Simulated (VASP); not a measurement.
# PbS (Galena) (Fm-3m) in VASP: single point with PBEsol

Aim: the single point of PbS (Galena) with PBEsol.

All numbers are computed with VASP 6.6.1; they aren't measurements. Logs are shortened: lines on timing, memory, paths and dates and some standing lists are left out, and cuts for length are marked.

### Step 1. The cell of the first run

Symmetry: Fm-3m, No. 225, cubic system. The conventional cell has a = 5.931 Å, b = 5.931 Å, c = 5.931 Å, α = 90.00°, β = 90.00°, γ = 90.00°. Within 3.9 Å of Pb (site symmetry m-3m) lie 6 S at 2.97 Å. Within 3.9 Å of S (site symmetry m-3m) lie 6 Pb at 2.97 Å.

### Step 2. Single point, PBEsol

Input file INCAR:

```
PREC = Accurate
ENCUT = 500
EDIFF = 1E-6
ISMEAR = 0
SIGMA = 0.01
LREAL = False
LASPH = True
NELM = 120
ALGO = Normal
ISIF = 2
LWAVE = False
LCHARG = False
GGA = PS
NBANDS = 17
GGA_COMPAT = False
```

Input file KPOINTS:

```
regular mesh
0
Gamma
  4 4 4
```

Input file POSCAR:

```
PbS
1.0
    0.0000000000      2.9657500000      2.9657500000
    2.9657500000      0.0000000000      2.9657500000
    2.9657500000      2.9657500000      0.0000000000
Pb S
1 1
Direct
    0.0000000000      0.0000000000      0.0000000000
    0.5000000000      0.5000000000      0.5000000000
```

Potentials or basis: VASP PAW PBE potentials, release 64 (Pb_d, S).

Run with:

```
$ cat potpaw_PBE.64/Pb_d/POTCAR potpaw_PBE.64/S/POTCAR > POTCAR
$ mpirun -np 1 vasp_std > vasp.out
```

OUTCAR:

```text
PREC = Accurate
   ENCUT = 500
   EDIFF = 1E-6
   ISMEAR = 0
   LREAL = False
   LASPH = True
   NELM = 120
   ISIF = 2
   GGA = PS

 ion  position               nearest neighbor table
   1  0.000  0.000  0.000-   2 2.97   2 2.97   2 2.97   2 2.97   2 2.97   2 2.97
   2  0.500  0.500  0.500-   1 2.97   1 2.97   1 2.97   1 2.97   1 2.97   1 2.97

  LATTYP: Found a face centered cubic cell.
 ALAT       =     5.9315000000

  Lattice vectors:

 A1 = (   0.0000000000,   2.9657500000,   2.9657500000)
 A2 = (   2.9657500000,   0.0000000000,   2.9657500000)
 A3 = (   2.9657500000,   2.9657500000,   0.0000000000)

Analysis of symmetry for initial positions (statically):
=====================================================================
 Subroutine PRICEL returns:
 Original cell was already a primitive cell.

 Routine SETGRP: Setting up the symmetry group for a
 face centered cubic supercell.

 Subroutine GETGRP returns: Found 48 space group operations
 (whereof 48 operations were pure point group operations)
 out of a pool of 48 trial point group operations.

The static configuration has the point symmetry O_h .

Analysis of symmetry for dynamics (positions and initial velocities):
=====================================================================
 Subroutine PRICEL returns:
 Original cell was already a primitive cell.

 Routine SETGRP: Setting up the symmetry group for a
 face centered cubic supercell.

 Subroutine GETGRP returns: Found 48 space group operations
 (whereof 48 operations were pure point group operations)
 out of a pool of 48 trial point group operations.

The dynamic configuration has the point symmetry O_h .

 Subroutine INISYM returns: Found 48 space group operations
 (whereof 48 operations are pure point group operations),
 and found     1 'primitive' translations

----------------------------------------------------------------------------------------

                                     Primitive cell

  volume of cell :      52.1715

  direct lattice vectors                    reciprocal lattice vectors
     0.000000000  2.965750000  2.965750000    -0.168591419  0.168591419  0.168591419
     2.965750000  0.000000000  2.965750000     0.168591419 -0.168591419  0.168591419
     2.965750000  2.965750000  0.000000000     0.168591419  0.168591419 -0.168591419

  length of vectors
     4.194203873  4.194203873  4.194203873     0.292008903  0.292008903  0.292008903

  position of ions in fractional coordinates (direct lattice)
     0.000000000  0.000000000  0.000000000
     0.500000000  0.500000000  0.500000000

[... 60 lines left out ...]
   LREAL  =      F    real-space projection
   EDIFFG = 0.1E-04   stopping-criterion for IOM
   NSW    =      0    number of steps for IOM
   IBRION =     -1    ionic relax: 0-MD 1-quasi-New 2-CG
   NFREE  =      0    steps in history (QN), initial steepest desc. (CG)
   ISIF   =      2    stress and relaxation
   ISYM   =      2    0-nonsym 1-usesym 2-fastsym
   POTIM  = 0.5000    time-step for ionic-motion
   TEBEG  =    0.0;   TEEND  =   0.0 temperature during run
   PSTRESS=    0.0 pullay stress
   NELECT =      20.0000    total number of electrons
   NUPDOWN=      -1.0000    fix difference up-down
   EMIN   =  10.00;   EMAX   =-10.00  energy-range for DOS
   EFERMI =   0.00;   METHOD = LEGACY
   ISMEAR =     0;   SIGMA  =   0.01  broadening in eV -4-tet -1-fermi 0-gaus
   EFERMI_NEDOS =   21; number of points for ismear=-14 and -15
   IALGO  =     38    algorithm
   IMIX   =      4    mixing-type and parameters
     AMIX     =   0.40;   BMIX     =  1.00
     AMIX_MAG =   1.60;   BMIX_MAG =  1.00
  volume/ion in A,a.u.               =      26.09       176.04
  Fermi-wavevector in a.u.,A,eV,Ry     =   1.189251  2.247359 19.242973  1.414319
  Thomas-Fermi vector in A             =   2.325363
   LORBIT       =      0    0 simple, 1 ext, 2 COOP (PROOUT), +10 PAW based schemes
   GGA     = PS    functional components
   LHFCALC =     F    Hartree Fock is set to
   AEXX    =    0.0000 exact exchange contribution
   IVDW    =     0    specifies the selected vdW correction
   LEPSILON=     F    determine dielectric tensor
   LRPA    =     F    only Hartree local field effects (RPA)
 non-spin polarized calculation
 Gauss-broadening in eV      SIGMA  =   0.01
  energy-cutoff  :      500.00
  volume of cell :       52.17
 maximum number of plane-waves:      1363
 NGX is ok and might be reduce to    32
   NGX = 15   NGY = 15   NGZ = 15

 number of electron      19.9999998 magnetization

 Free energy of the ion-electron system (eV)
  ---------------------------------------------------
  ext. energy  EPLUGINS =         0.00000000
  ---------------------------------------------------
  free energy    TOTEN  =        -9.44165484 eV

  energy without entropy =       -9.44165484  energy(sigma->0) =       -9.44165484

 E-fermi :   5.7614     XC(G=0):  -9.8889

 val. band max:        5.6859279278   @ k =   0.5000   0.0000   0.0000
 cond. band min:       5.9407202339   @ k =   0.5000   0.0000   0.0000
 fundamental gap:      0.2547923061
 Fermi energy:         5.7614128508

 k-point     1 :       0.0000    0.0000    0.0000
  band No.  band energies     occupation
      1     -11.0537      2.00000
      2     -11.0537      2.00000
      3     -11.0537      2.00000
      4     -11.0407      2.00000
      5     -11.0407      2.00000
      6      -7.9172      2.00000
[... 137 lines left out ...]
      4     -11.0368      2.00000
      5     -10.9909      2.00000
      6      -6.1666      2.00000
[... 9 lines left out ...]
     16      17.6395      0.00000
     17      17.9451      0.00000

------------------------ aborting loop because EDIFF is reached ----------------------------------------

  FORCE on cell =-STRESS in cart. coord.  units (eV):
  Direction    XX          YY          ZZ          XY          YZ          ZX
  --------------------------------------------------------------------------------------
  -------------------------------------------------------------------------------------
  Total       -0.2635163     -0.2635163     -0.2635163     -0.0000000      0.0000000     -0.0000000
  in kB       -8.0925323     -8.0925323     -8.0925323     -0.0000000      0.0000000     -0.0000000
  external PRESSURE =      -8.0925323 kB  Pullay stress =       0.0000000 kB

 VOLUME and BASIS-vectors are now :
 -----------------------------------------------------------------------------
  energy-cutoff  :      500.00
  volume of cell :       52.17
      direct lattice vectors                 reciprocal lattice vectors
     0.000000000  2.965750000  2.965750000    -0.168591419  0.168591419  0.168591419
     2.965750000  0.000000000  2.965750000     0.168591419 -0.168591419  0.168591419
     2.965750000  2.965750000  0.000000000     0.168591419  0.168591419 -0.168591419

 POSITION                                       TOTAL-FORCE (eV/Angst)
 -----------------------------------------------------------------------------------
      0.00000      0.00000      0.00000         0.000000      0.000000     -0.000000
      2.96575      2.96575      2.96575         0.000000     -0.000000      0.000000
 -----------------------------------------------------------------------------------
    total drift:                                0.000000     -0.000000     -0.000000

  FREE ENERGIE OF THE ION-ELECTRON SYSTEM (eV)
  ---------------------------------------------------
  free  energy   TOTEN  =        -9.4416548424 eV

  energy  without entropy=       -9.4416548424  energy(sigma->0) =       -9.44165484
```

Wall time 9.7 s (1 thread of Intel Xeon Platinum 8375C at 2.90GHz (Ice Lake), shared host); peak memory 0.17 GiB.

Results:

```
Free energy            : -9.4417 eV
Pressure               : -0.8 GPa
Band gap on the k mesh : 0.25 eV, direct
```

Levels at points of the mesh, in eV from the valence-band top:
```csv
k point,band 7,band 8,band 9,band 10,band 11,band 12,band 13,band 14
"(0.00, 0.00, 0.00)",-6.06,-2.17,-2.17,-2.17,5.16,5.16,5.16,6.65
"(0.50, 0.00, 0.00)",-8.90,-1.77,-1.77,0.00,0.25,1.90,1.90,8.49
"(0.50, 0.50, 0.00)",-7.24,-5.25,-3.46,-3.46,3.72,5.53,5.64,5.64
```

Caveat: the k points lie up to 0.46 Å⁻¹ apart; the PAW data sets were made with another functional, which shifts forces and pressure a little; spin-orbit coupling is left out, which moves the levels of the heavy elements. A k mesh can miss the band edges.
